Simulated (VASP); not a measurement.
Wanted: the native input for a VASP 6.6.1 run.

* Task: relaxation of shape and atoms at fixed volume
* Functional: PBEsol
* Potentials or basis: VASP PAW PBE potentials, release 64 (Bi_d, Te)
* Cutoff: 600 eV
* k mesh: 12 × 12 × 12
* Occupations: gaussian, width 0.1 eV
* Spin: no spin polarisation
* Dipole correction: no
* Further INCAR settings: ALGO = Normal; EDIFF = 1e-06; IBRION = 2; EDIFFG = -0.01; NSW = 50; ISIF = 4

The structure of BiTe lies in POSCAR:

```
BiTe
1.0
    2.3720579913      1.3695083198      3.0726486983
   -2.3720579913      1.3695083198      3.0726486983
    0.0000000000     -2.7390166396      3.0726486983
Bi Te
1 1
Direct
    0.5000000000      0.5000000000      0.5000000000
    0.0000000000      0.0000000000      0.0000000000
```

The input as run:

INCAR

```
SYSTEM = BiTe
PREC = Accurate
ENCUT = 600
EDIFF = 1E-6
ISMEAR = 0
SIGMA = 0.1
LREAL = .FALSE.
LASPH = .TRUE.
NELM = 100
ALGO = Normal
ISIF = 4
LWAVE = .FALSE.
LCHARG = .FALSE.
GGA = PS
IBRION = 2
NSW = 50
EDIFFG = -0.01
```

KPOINTS

```
regular mesh
0
G
  12 12 12
  0 0 0
```

Potentials or basis: VASP PAW PBE potentials, release 64 (Bi_d, Te).

Launch:

```bash
$ cat potpaw_PBE.64/Bi_d/POTCAR potpaw_PBE.64/Te/POTCAR > POTCAR
$ mpirun -np 1 vasp_std > vasp.out
```

Results of the run:

```json
{
  "Energy gained by relaxing": "1.4 meV/atom",
  "Ionic steps": "3",
  "Pressure after relaxing": "3.1 GPa",
  "Band gap on the k mesh": "zero (an odd number of electrons rules out a gap without spin polarisation)"
}
```

Caveat: the PAW data sets were made with another functional, which shifts forces and pressure a little; spin-orbit coupling is left out, which moves the levels of the heavy elements; an odd number of electrons without spin polarisation forces a metal; a magnetic or distorted state may lie lower.

Run time: 3 min on 1 thread of AMD EPYC 9R45 96-Core Processor (Zen 5), on a shared host, peak memory 0.34 GiB.
